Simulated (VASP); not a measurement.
# ZnS7 (R-3) in VASP: single point with PBE

Aim: the single point of ZnS7 with PBE.

Everything below comes from runs of VASP 6.6.1. Logs are shortened: lines on timing, memory, paths and dates and some standing lists are left out, and cuts for length are marked.

## Step 1: The cell of the first run

Symmetry: R-3, No. 148, trigonal system. Conventional cell: a = 6.873 Å, b = 6.873 Å, c = 15.549 Å, α = 90.00°, β = 90.00°, γ = 120.00°. Within 3.2 Å of Zn (site symmetry -3) lie 6 S at 2.43 Å. Within 3.1 Å of S (site symmetry 1) lie 5 S at 2.35 to 2.85 Å and 1 Zn at 2.43 Å. S (site symmetry -3) has 6 S at 2.67 Å within 3.5 Å.

The cell was generated, and may not be a known phase.

## Step 2: Single point, PBE

File INCAR:

```
PREC = Accurate
ENCUT = 500
EDIFF = 1E-6
ISMEAR = 0
SIGMA = 0.2
LREAL = False
LASPH = True
NELM = 120
ALGO = Normal
ISIF = 2
LWAVE = False
LCHARG = False
GGA = PE
NBANDS = 37
GGA_COMPAT = False
```

File KPOINTS:

```
regular mesh
0
Gamma
  3 3 3
```

File POSCAR:

```
ZnS7
1.0
    3.4364104301      1.9840124869      5.1829782662
   -3.4364104301      1.9840124869      5.1829782662
    0.0000000000     -3.9680249738      5.1829782662
Zn S
1 7
Direct
    0.0000000000      0.0000000000      0.0000000000
    0.7547073832      0.0984237022      0.7571904483
    0.7571904483      0.7547073832      0.0984237022
    0.0984237022      0.7571904483      0.7547073832
    0.2452926168      0.9015762978      0.2428095517
    0.2428095517      0.2452926168      0.9015762978
    0.9015762978      0.2428095517      0.2452926168
    0.5000000000      0.5000000000      0.5000000000
```

Potentials or basis: VASP PAW PBE potentials, release 64 (Zn, S).

Started as:

```sh
cat potpaw_PBE.64/Zn/POTCAR potpaw_PBE.64/S/POTCAR > POTCAR
mpirun -np 1 vasp_std > vasp.out
```

OUTCAR:

```text
PREC = Accurate
   ENCUT = 500
   EDIFF = 1E-6
   ISMEAR = 0
   LREAL = False
   LASPH = True
   NELM = 120
   ISIF = 2
   GGA = PE

 ion  position               nearest neighbor table
   1  0.000  0.000  0.000-   2 2.43   5 2.43   4 2.43   7 2.43   6 2.43   3 2.43
   2  0.755  0.098  0.757-   4 2.35   3 2.35   1 2.43   8 2.67
   3  0.757  0.755  0.098-   2 2.35   4 2.35   1 2.43   8 2.67
   4  0.098  0.757  0.755-   2 2.35   3 2.35   1 2.43   8 2.67
   5  0.245  0.902  0.243-   7 2.35   6 2.35   1 2.43   8 2.67
   6  0.243  0.245  0.902-   5 2.35   7 2.35   1 2.43   8 2.67
   7  0.902  0.243  0.245-   5 2.35   6 2.35   1 2.43   8 2.67
   8  0.500  0.500  0.500-   4 2.67   7 2.67   5 2.67   2 2.67   6 2.67   3 2.67

  LATTYP: Found a trigonal (rhomboedric) cell.
 ALAT       =     6.5275175910
 COS(alpha) =     0.4457011839

  Lattice vectors:

 A1 = (   3.4364104301,   1.9840124869,   5.1829782662)
 A2 = (  -3.4364104301,   1.9840124869,   5.1829782662)
 A3 = (   0.0000000000,  -3.9680249738,   5.1829782662)

Analysis of symmetry for initial positions (statically):
=====================================================================
 Subroutine PRICEL returns:
 Original cell was already a primitive cell.

 Routine SETGRP: Setting up the symmetry group for a
 trigonal (rhombohedral) supercell.

 Subroutine GETGRP returns: Found  6 space group operations
 (whereof  6 operations were pure point group operations)
 out of a pool of 12 trial point group operations.

The static configuration has the point symmetry S_6 .

Analysis of symmetry for dynamics (positions and initial velocities):
=====================================================================
 Subroutine PRICEL returns:
 Original cell was already a primitive cell.

 Routine SETGRP: Setting up the symmetry group for a
 trigonal (rhombohedral) supercell.

 Subroutine GETGRP returns: Found  6 space group operations
 (whereof  6 operations were pure point group operations)
 out of a pool of 12 trial point group operations.

The dynamic configuration has the point symmetry S_6 .

 Subroutine INISYM returns: Found  6 space group operations
 (whereof  6 operations are pure point group operations),
 and found     1 'primitive' translations

----------------------------------------------------------------------------------------

                                     Primitive cell

  volume of cell :     212.0216

  direct lattice vectors                    reciprocal lattice vectors
     3.436410430  1.984012487  5.182978266     0.145500664  0.084004848  0.064313087
    -3.436410430  1.984012487  5.182978266    -0.145500664  0.084004848  0.064313087
     0.000000000 -3.968024974  5.182978266     0.000000000 -0.168009695  0.064313087

  length of vectors
     6.527517591  6.527517591  6.527517591     0.179898390  0.179898390  0.179898390

  position of ions in fractional coordinates (direct lattice)
     0.000000000  0.000000000  0.000000000
     0.754707383  0.098423702  0.757190448
     0.757190448  0.754707383  0.098423702
     0.098423702  0.757190448  0.754707383
     0.245292617  0.901576298  0.242809552
     0.242809552  0.245292617  0.901576298
     0.901576298  0.242809552  0.245292617
     0.500000000  0.500000000  0.500000000

  ion indices of the primitive-cell ions
   primitive index   ion index
                 1           1
                 2           2
                 3           3
                 4           4
                 5           5
                 6           6
                 7           7
                 8           8

----------------------------------------------------------------------------------------

 KPOINTS: regular mesh

Automatic generation of k-mesh.
 Grid dimensions read from file:
 generate k-points for:    3    3    3

 Generating k-lattice:

  Cartesian coordinates                     Fractional coordinates (reciprocal lattice)
     0.048500221  0.028001616  0.021437696     0.333333333  0.000000000 -0.000000000
    -0.048500221  0.028001616  0.021437696     0.000000000  0.333333333 -0.000000000
     0.000000000 -0.056003232  0.021437696    -0.000000000 -0.000000000  0.333333333

  Length of vectors
     0.059966130  0.059966130  0.059966130

  Shift w.r.t. Gamma in fractional coordinates (k-lattice)
     0.000000000  0.000000000  0.000000000

 Subroutine IBZKPT returns following result:
 ===========================================

 Found      6 irreducible k-points:

 Following reciprocal coordinates:
            Coordinates               Weight
  0.000000  0.000000  0.000000      1.000000
  0.333333  0.000000  0.000000      6.000000
  0.333333  0.333333  0.000000      6.000000
 -0.333333  0.333333  0.000000      6.000000
  0.333333  0.333333  0.333333      2.000000
 -0.333333  0.333333  0.333333      6.000000
   k-points           NKPTS =      6   k-points in BZ     NKDIM =      6   number of bands    NBANDS=     37
   number of dos      NEDOS =    301   number of ions     NIONS =      8
   total plane-waves  NPLWV = 110592
   dimension x,y,z NGX =    48 NGY =   48 NGZ =   48
   dimension x,y,z NGXF=    96 NGYF=   96 NGZF=   96
   ions per type =               1   7
   NGX,Y,Z   is equivalent  to a cutoff of  12.22, 12.22, 12.22 a.u.
   NGXF,Y,Z  is equivalent  to a cutoff of  24.45, 24.45, 24.45 a.u.
 SYSTEM =  unknown system
   PREC   = accura    normal or accurate (medium, high low for compatibility)
   ISTART =      0    job   : 0-new  1-cont  2-samecut
   ICHARG =      2    charge: 1-file 2-atom 10-const
   ISPIN  =      1    spin polarized calculation?
   LNONCOLLINEAR =      F non collinear calculations
   LSORBIT =      F    spin-orbit coupling
   LASPH  =      T    aspherical Exc in radial PAW
   ENCUT  =  500.0 eV  36.75 Ry    6.06 a.u.  11.90 11.90 11.90*2*pi/ulx,y,z
   NELM   =    120;   NELMIN=  2; NELMDL= -5     # of ELM steps
   EDIFF  = 0.1E-05   stopping-criterion for ELM
   LREAL  =      F    real-space projection
   EDIFFG = 0.1E-04   stopping-criterion for IOM
   NSW    =      0    number of steps for IOM
   IBRION =     -1    ionic relax: 0-MD 1-quasi-New 2-CG
   NFREE  =      0    steps in history (QN), initial steepest desc. (CG)
   ISIF   =      2    stress and relaxation
   ISYM   =      2    0-nonsym 1-usesym 2-fastsym
   POTIM  = 0.5000    time-step for ionic-motion
   TEBEG  =    0.0;   TEEND  =   0.0 temperature during run
   PSTRESS=    0.0 pullay stress
   NELECT =      54.0000    total number of electrons
   NUPDOWN=      -1.0000    fix difference up-down
   EMIN   =  10.00;   EMAX   =-10.00  energy-range for DOS
   EFERMI =   0.00;   METHOD = LEGACY
   ISMEAR =     0;   SIGMA  =   0.20  broadening in eV -4-tet -1-fermi 0-gaus
   EFERMI_NEDOS =   21; number of points for ismear=-14 and -15
   IALGO  =     38    algorithm
   IMIX   =      4    mixing-type and parameters
     AMIX     =   0.40;   BMIX     =  1.00
     AMIX_MAG =   1.60;   BMIX_MAG =  1.00
  volume/ion in A,a.u.               =      26.50       178.85
  Fermi-wavevector in a.u.,A,eV,Ry     =   1.037718  1.961003 14.651554  1.076859
  Thomas-Fermi vector in A             =   2.172169
   LORBIT       =      0    0 simple, 1 ext, 2 COOP (PROOUT), +10 PAW based schemes
   GGA     = PE    functional components
   LHFCALC =     F    Hartree Fock is set to
   AEXX    =    0.0000 exact exchange contribution
   IVDW    =     0    specifies the selected vdW correction
   LEPSILON=     F    determine dielectric tensor
   LRPA    =     F    only Hartree local field effects (RPA)
 non-spin polarized calculation
 Gauss-broadening in eV      SIGMA  =   0.20
  energy-cutoff  :      500.00
  volume of cell :      212.02
 maximum number of plane-waves:      5407
   NGX = 23   NGY = 23   NGZ = 23

 number of electron      54.0000007 magnetization

 Free energy of the ion-electron system (eV)
  ---------------------------------------------------
  ext. energy  EPLUGINS =         0.00000000
  ---------------------------------------------------
  free energy    TOTEN  =       -25.85790572 eV

  energy without entropy =      -25.77087507  energy(sigma->0) =      -25.81439039

 E-fermi :   1.7838     XC(G=0):  -7.8902

 val. band max:        1.7561160195   @ k =   0.3333   0.0000   0.0000
 cond. band min:       1.8487823671   @ k =  -0.3333   0.3333   0.3333
 fundamental gap:      0.0926663476
 Fermi energy:         1.7838099398

 k-point     1 :       0.0000    0.0000    0.0000
  band No.  band energies     occupation
      1     -14.3563      2.00000
      2     -13.1873      2.00000
      3     -10.3608      2.00000
      4     -10.3608      2.00000
      5     -10.1455      2.00000
      6      -9.9712      2.00000
[... 29 lines left out ...]
     36       8.2123      0.00000
     37       8.3996      0.00000

 k-point     2 :       0.3333    0.0000    0.0000
  band No.  band energies     occupation
      1     -14.1336      2.00000
      2     -13.4276      2.00000
      3     -11.4180      2.00000
      4     -10.6307      2.00000
      5      -9.6292      2.00000
      6      -9.5951      2.00000
[... 29 lines left out ...]
     36       7.7190      0.00000
     37       8.1581      0.00000

 k-point     3 :       0.3333    0.3333    0.0000
  band No.  band energies     occupation
      1     -14.0785      2.00000
      2     -13.4944      2.00000
      3     -11.4285      2.00000
      4     -10.6258      2.00000
      5      -9.6276      2.00000
      6      -9.5975      2.00000
[... 29 lines left out ...]
     36       7.8706      0.00000
     37       8.0068      0.00000

 k-point     4 :      -0.3333    0.3333    0.0000
  band No.  band energies     occupation
      1     -13.8705      2.00000
      2     -13.6791      2.00000
      3     -11.8250      2.00000
      4     -10.1185      2.00000
      5     -10.1036      2.00000
      6      -9.1706      2.00000
[... 29 lines left out ...]
     36       7.4605      0.00000
     37       8.2715      0.00000

 k-point     5 :       0.3333    0.3333    0.3333
  band No.  band energies     occupation
      1     -14.2459      2.00000
      2     -13.3551      2.00000
      3     -10.3756      2.00000
      4     -10.3756      2.00000
      5     -10.1032      2.00000
      6      -9.9562      2.00000
[... 29 lines left out ...]
     36       7.4046      0.00000
     37       7.4046      0.00000

 k-point     6 :      -0.3333    0.3333    0.3333
  band No.  band energies     occupation
      1     -13.9869      2.00000
      2     -13.6084      2.00000
      3     -11.4146      2.00000
      4     -10.6315      2.00000
      5      -9.6076      2.00000
      6      -9.6001      2.00000
[... 29 lines left out ...]
     36       7.5805      0.00000
     37       7.7178      0.00000

------------------------ aborting loop because EDIFF is reached ----------------------------------------

  FORCE on cell =-STRESS in cart. coord.  units (eV):
  Direction    XX          YY          ZZ          XY          YZ          ZX
  --------------------------------------------------------------------------------------
  -------------------------------------------------------------------------------------
  Total        0.2855308      0.2855308      0.8828989      0.0000000     -0.0000000      0.0000000
  in kB        2.1576626      2.1576626      6.6717766      0.0000002     -0.0000000      0.0000000
  external PRESSURE =       3.6623673 kB  Pullay stress =       0.0000000 kB

 VOLUME and BASIS-vectors are now :
 -----------------------------------------------------------------------------
  energy-cutoff  :      500.00
  volume of cell :      212.02
      direct lattice vectors                 reciprocal lattice vectors
     3.436410430  1.984012487  5.182978266     0.145500664  0.084004848  0.064313087
    -3.436410430  1.984012487  5.182978266    -0.145500664  0.084004848  0.064313087
     0.000000000 -3.968024974  5.182978266     0.000000000 -0.168009695  0.064313087

 POSITION                                       TOTAL-FORCE (eV/Angst)
 -----------------------------------------------------------------------------------
      0.00000      0.00000      0.00000        -0.000000     -0.000000      0.000000
      2.25526     -1.31193      8.34626         0.041297     -0.007806     -0.016411
      0.00853      2.60908      8.34626        -0.013889      0.039667     -0.016411
     -2.26379     -1.29715      8.34626        -0.027409     -0.031862     -0.016411
     -2.25526      1.31193      7.20267        -0.041297      0.007806      0.016411
     -0.00853     -2.60908      7.20267         0.013889     -0.039667      0.016411
      2.26379      1.29715      7.20267         0.027409      0.031862      0.016411
      0.00000      0.00000      7.77447        -0.000000      0.000000      0.000000
 -----------------------------------------------------------------------------------
    total drift:                               -0.000000     -0.000000     -0.000000

  FREE ENERGIE OF THE ION-ELECTRON SYSTEM (eV)
  ---------------------------------------------------
  free  energy   TOTEN  =       -25.8579057178 eV

  energy  without entropy=      -25.7708750688  energy(sigma->0) =      -25.81439039
```

Wall time 56 s (1 thread of Intel Xeon 8481C, shared host); peak memory 0.31 GiB.

What came out:

- Free energy: -25.8579 eV
- Pressure: 0.4 GPa
- Largest force: 0.045 eV/Å
- Band gap on the k mesh: zero (bands 27 and 28 overlap by 0.52 eV)

Forces on the atoms (eV/Å):
```
Zn   0.000  0.000  0.000
S    0.041 -0.008 -0.016
S   -0.014  0.040 -0.016
S   -0.027 -0.032 -0.016
S   -0.041  0.008  0.016
S    0.014 -0.040  0.016
S    0.027  0.032  0.016
S    0.000  0.000  0.000
```

Stress tensor (GPa, compression positive):
```
0.22 0.00 0.00
0.00 0.22 0.00
0.00 0.00 0.67
```

Caveat: the k points lie up to 0.38 Å⁻¹ apart, too coarse for converged energies and pressures of a metal; semilocal functionals underestimate gaps, and a narrow one can read as zero.

The gap in the log of VASP goes by the Fermi energy; the results here count the filled bands.